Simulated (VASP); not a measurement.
Input of a VASP 6.6.1 run:

The input POSCAR:

```
Al4Co
1.0
    3.6447518270      2.1042984484      3.3661813886
   -3.6447518270      2.1042984484      3.3661813886
    0.0000000000     -4.2085968969      3.3661813886
Al Co
8 2
Direct
    0.2500000000      0.2500000000      0.2500000000
    0.7500000000      0.7500000000      0.7500000000
    0.6339477868      0.8660522132      0.2500000000
    0.2500000000      0.6339477868      0.8660522132
    0.8660522132      0.2500000000      0.6339477868
    0.3660522132      0.1339477868      0.7500000000
    0.7500000000      0.3660522132      0.1339477868
    0.1339477868      0.7500000000      0.3660522132
    0.0000000000      0.0000000000      0.0000000000
    0.5000000000      0.5000000000      0.5000000000
```

File INCAR.step1:

```
  PREC = Accurate
  ENCUT = 520
  ISMEAR = 0
  SIGMA = 0.1
  LREAL = False
  LASPH = True
  NELM = 80
  NBANDS = 32
  GGA = PE
  ALGO = Normal
  EDIFF = 1E-4
  LWAVE = True
  LCHARG = False
```

File INCAR.step2:

```
  PREC = Accurate
  ENCUT = 520
  EDIFF = 1E-6
  ISMEAR = 0
  SIGMA = 0.1
  LREAL = False
  LASPH = True
  NELM = 80
  ALGO = Normal
  ISIF = 2
  LWAVE = False
  LCHARG = False
  METAGGA = R2SCAN
  LMIXTAU = True
  NBANDS = 32
  ISTART = 1
```

The input KPOINTS:

```
regular mesh
0
Gamma
  6 6 6
```

Potentials or basis: VASP PAW PBE potentials, release 64 (Al, Co).

The run is started by

```console
$ cat potpaw_PBE.64/Al/POTCAR potpaw_PBE.64/Co/POTCAR > POTCAR
$ cp INCAR.step1 INCAR
$ mpirun -np 1 vasp_std > vasp.out
$ cp INCAR.step2 INCAR
$ mpirun -np 1 vasp_std > vasp.out
```

**Question.** Estimate the pressure.

**Answer.** -3.2 GPa.

**Question.** What does it give for the band gap on the k mesh?

**Answer.** Zero (bands 21 and 22 overlap by 2.43 eV).

Forces in eV/Å, atoms in the order of the input:
```
Al   0.000  0.000  0.000
Al   0.000  0.000  0.000
Al   0.048  0.000  0.000
Al  -0.024  0.041  0.000
Al  -0.024 -0.041  0.000
Al  -0.048  0.000  0.000
Al   0.024 -0.041  0.000
Al   0.024  0.041  0.000
Co   0.000  0.000  0.000
Co   0.000  0.000  0.000
```

Caveat: the cell stands under tension; the PAW data sets were made with another functional, which shifts forces and pressure a little; the run has no spin polarisation. Spin polarisation is off, so any magnetic state and its effect on volume and gap are missing.

Run time: the r2SCAN single point behind this (10 atoms in its input) took 6.5 min on one MPI rank of AMD EPYC 9R45 (Zen 5). The host was shared, so the time is rough.
